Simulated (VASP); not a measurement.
# B2N (P4/mmm) in VASP: a series of runs, part 2 of 2

VASP 6.6.1.

**3. Relaxation of cell and atoms, PBE**

This run uses another cell than the first one, of 8.26 Å³/atom.

The input, INCAR:

```
SYSTEM = B2N
PREC = Accurate
ENCUT = 600
EDIFF = 1E-7
ISMEAR = 0
SIGMA = 0.2
LREAL = .FALSE.
LASPH = .TRUE.
NELM = 120
ALGO = Normal
ISIF = 3
LWAVE = .FALSE.
LCHARG = .FALSE.
GGA = PE
IBRION = 2
NSW = 36
EDIFFG = -0.08
GGA_COMPAT = .FALSE.
NELMIN = 4
```

The input, KPOINTS:

```
Automatic mesh
0
G
  6 6 9
  0 0 0
```

The input, POSCAR:

```
B2N
1.0
    3.4286949600      0.0000000000      0.0000000000
    0.0000000000      3.4286949600      0.0000000000
    0.0000000000      0.0000000000      2.1082444800
B N
2 1
Direct
    0.5000000000      0.0000000000      0.5000000000
    0.0000000000      0.5000000000      0.5000000000
    0.0000000000      0.0000000000      0.0000000000
```

Potentials or basis: VASP PAW PBE potentials, release 64 (B, N).

Command:

```bash
cat potpaw_PBE.64/B/POTCAR potpaw_PBE.64/N/POTCAR > POTCAR
mpirun -np 1 vasp_std > vasp.out
```

OUTCAR:

```text
SYSTEM = B2N
   PREC = Accurate
   ENCUT = 600
   EDIFF = 1E-7
   ISMEAR = 0
   LREAL = .FALSE.
   LASPH = .TRUE.
   NELM = 120
   ISIF = 3
   GGA = PE
   IBRION = 2
   NSW = 36
   EDIFFG = -0.08
   NELMIN = 4

 ion  position               nearest neighbor table
   1  0.500  0.000  0.500-
   2  0.000  0.500  0.500-
   3  0.000  0.000  0.000-

  LATTYP: Found a simple tetragonal cell.
 ALAT       =     3.4286949600
 C/A-ratio  =     0.6148824858

  Lattice vectors:

 A1 = (   3.4286949600,   0.0000000000,   0.0000000000)
 A2 = (   0.0000000000,   3.4286949600,   0.0000000000)
 A3 = (   0.0000000000,   0.0000000000,   2.1082444800)

Analysis of symmetry for initial positions (statically):
=====================================================================
 Subroutine PRICEL returns:
 Original cell was already a primitive cell.

 Routine SETGRP: Setting up the symmetry group for a
 simple tetragonal supercell.

 Subroutine GETGRP returns: Found 16 space group operations
 (whereof 16 operations were pure point group operations)
 out of a pool of 16 trial point group operations.

The static configuration has the point symmetry D_4h.

Analysis of symmetry for dynamics (positions and initial velocities):
=====================================================================
 Subroutine PRICEL returns:
 Original cell was already a primitive cell.

 Routine SETGRP: Setting up the symmetry group for a
 simple tetragonal supercell.

 Subroutine GETGRP returns: Found 16 space group operations
 (whereof 16 operations were pure point group operations)
 out of a pool of 16 trial point group operations.

The dynamic configuration has the point symmetry D_4h.

 Subroutine INISYM returns: Found 16 space group operations
 (whereof 16 operations are pure point group operations),
 and found     1 'primitive' translations

[... 142 lines left out ...]
  ext. energy  EPLUGINS =         0.00000000
  ---------------------------------------------------
  free energy    TOTEN  =       -13.90274484 eV

  energy without entropy =      -13.87426898  energy(sigma->0) =      -13.88850691

------------------------ aborting loop because EDIFF is reached ----------------------------------------

  FORCE on cell =-STRESS in cart. coord.  units (eV):
  Direction    XX          YY          ZZ          XY          YZ          ZX
  --------------------------------------------------------------------------------------
  -------------------------------------------------------------------------------------
  Total       -3.2781749     -3.2781749      0.5223480      0.0000000     -0.0000000      0.0000000
  in kB     -211.9161423   -211.9161423     33.7669543      0.0000000     -0.0000000      0.0000000
  external PRESSURE =    -130.0217767 kB  Pullay stress =       0.0000000 kB
[... 92 lines left out ...]
  FREE ENERGIE OF THE ION-ELECTRON SYSTEM (eV)
  ---------------------------------------------------
  free  energy   TOTEN  =       -15.5428183870 eV

  energy  without entropy=      -15.5298769115  energy(sigma->0) =      -15.53634765

 E-fermi :  10.0669     XC(G=0): -12.7485

 val. band max:        9.9159877681   @ k =   0.3333   0.3333   0.0000
 cond. band min:      10.0715118243   @ k =   0.3333   0.0000   0.4444
 fundamental gap:      0.1555240562
 Fermi energy:        10.0668750554

 k-point     1 :       0.0000    0.0000    0.0000
  band No.  band energies     occupation
      1     -12.2078      2.00000
      2       2.4778      2.00000
      3       2.4778      2.00000
      4       2.6194      2.00000
      5       5.0987      2.00000
      6      12.8187      0.00000
      7      14.0291      0.00000
      8      14.0291      0.00000
      9      15.7769      0.00000
[... 265 lines left out ...]
 k-point    24 :       0.5000    0.0000    0.2222
  band No.  band energies     occupation
      1      -9.5524      2.00000
      2      -3.4491      2.00000
      3       0.4044      2.00000
      4       4.9678      2.00000
      5       5.6721      2.00000
      6      11.7502      0.00000
      7      12.3055      0.00000
      8      15.4529      0.00000
      9      15.5859      0.00000

 [... further k-points ...]

[... ionic steps 4 to 18 ...]

--------------------------------------- Ionic step       19  -------------------------------------------

 number of electron      10.9999999 magnetization

------------------------ aborting loop because EDIFF is reached ----------------------------------------
[... 69 lines left out ...]
--------------------------------------- Ionic step       21  -------------------------------------------

 number of electron      10.9999999 magnetization

 Free energy of the ion-electron system (eV)
  ---------------------------------------------------
  ext. energy  EPLUGINS =         0.00000000
  ---------------------------------------------------
  free energy    TOTEN  =       -17.15376573 eV

  energy without entropy =      -17.14094228  energy(sigma->0) =      -17.14735400

 E-fermi :   9.2113     XC(G=0): -12.5751

 val. band max:        8.9930448758   @ k =   0.3333   0.1667   0.3333
 cond. band min:       9.2498082276   @ k =   0.3333   0.0000   0.1111
 fundamental gap:      0.2567633518
 Fermi energy:         9.2113279493

 k-point     1 :       0.0000    0.0000    0.0000
  band No.  band energies     occupation
      1     -12.1206      2.00000
      2       1.8351      2.00000
      3       2.6440      2.00000
      4       2.6440      2.00000
      5       4.0506      2.00000
      6      12.9055      0.00000
      7      13.1323      0.00000
      8      13.1323      0.00000
      9      15.0886      0.00000
[... 306 lines left out ...]
  FREE ENERGIE OF THE ION-ELECTRON SYSTEM (eV)
  ---------------------------------------------------
  free  energy   TOTEN  =       -17.1537657330 eV

  energy  without entropy=      -17.1409422762  energy(sigma->0) =      -17.14735400

 reached required accuracy - stopping structural energy minimisation
```

OSZICAR:

```text
N       E                     dE             d eps       ncg     rms          rms(c)
DAV:   1     0.211922763968E+02    0.21192E+02   -0.56083E+03   900   0.120E+03
DAV:   2    -0.126890860765E+02   -0.33881E+02   -0.32669E+02  1235   0.183E+02
DAV:   3    -0.141038455300E+02   -0.14148E+01   -0.13517E+01  1215   0.353E+01
[... 189 lines left out ...]
DAV:   1    -0.171538068942E+02   -0.39603E-03   -0.36335E-03   982   0.638E-01    0.540E-02
DAV:   2    -0.171537739249E+02    0.32969E-04   -0.14703E-04  1190   0.109E-01    0.234E-02
DAV:   3    -0.171537676605E+02    0.62644E-05   -0.10124E-05  1053   0.333E-02    0.116E-02
DAV:   4    -0.171537657712E+02    0.18893E-05   -0.31719E-06  1152   0.176E-02    0.176E-03
DAV:   5    -0.171537657330E+02    0.38202E-07   -0.14124E-07   554   0.385E-03
  21 F= -.17153766E+02 E0= -.17147354E+02  d E =-.354843E-03
```

Wall time 3.4 min (1 thread of Intel Xeon 8481C, shared host); peak memory 0.14 GiB.

What came out:

* Free energy: -17.1538 eV
* Relaxed volume: 6.52 Å³/atom
* Relaxed cell: a = 2.684 Å, b = 2.684 Å, c = 2.715 Å, α = 90.00°, β = 90.00°, γ = 90.00°
* Space group after relaxing (to 0.1 Å): P4/mmm (No. 123)
* Energy gained by relaxing: 1083.7 meV/atom
* Ionic steps: 21
* Pressure after relaxing: 0.9 GPa
* Band gap on the k mesh: zero (an odd number of electrons rules out a gap without spin polarisation)

Step by step:
```csv
step,energy change (eV),largest force (eV/Å),pressure (GPa),volume (Å³)
1,0.0000,0.0000,-13.00,24.78
2,-0.4053,0.0000,-2.67,22.43
3,-1.6401,0.0000,63.02,15.95
4,-0.9268,0.0000,158.66,13.48
5,-1.6462,0.0000,69.03,15.69
6,-1.6824,0.0000,71.70,15.57
7,-1.7546,0.0000,81.61,15.22
8,-1.7168,0.0000,108.01,14.51
9,-1.7710,0.0000,91.18,14.94
10,-1.8402,0.0000,88.14,15.02
11,-2.0354,0.0000,79.50,15.26
12,-2.3722,0.0000,63.47,15.75
13,-2.8420,0.0000,36.82,16.76
14,-3.2100,0.0000,6.09,18.86
15,-3.2383,0.0000,-0.04,19.50
16,-3.2416,0.0000,-3.86,19.90
17,-3.2418,0.0000,-2.87,19.80
18,-3.2448,0.0000,-2.12,19.74
19,-3.2502,0.0000,0.19,19.59
20,-3.2507,0.0000,1.23,19.52
21,-3.2510,0.0000,0.90,19.55
```

Final structure:
```
B N
1.0
     2.68376    0.00000    0.00000
     0.00000    2.68376    0.00000
     0.00000    0.00000    2.71473
B N
2 1
Direct
  0.50000 0.00000 0.50000
  0.00000 0.50000 0.50000
  0.00000 0.00000 0.00000
```

Caveat: the volume moved by over 15 % at a fixed basis, so the end points are rough; an odd number of electrons without spin polarisation forces a metal; a magnetic or distorted state may lie lower.

The gap in the log of VASP goes by the Fermi energy; the results here count the filled bands.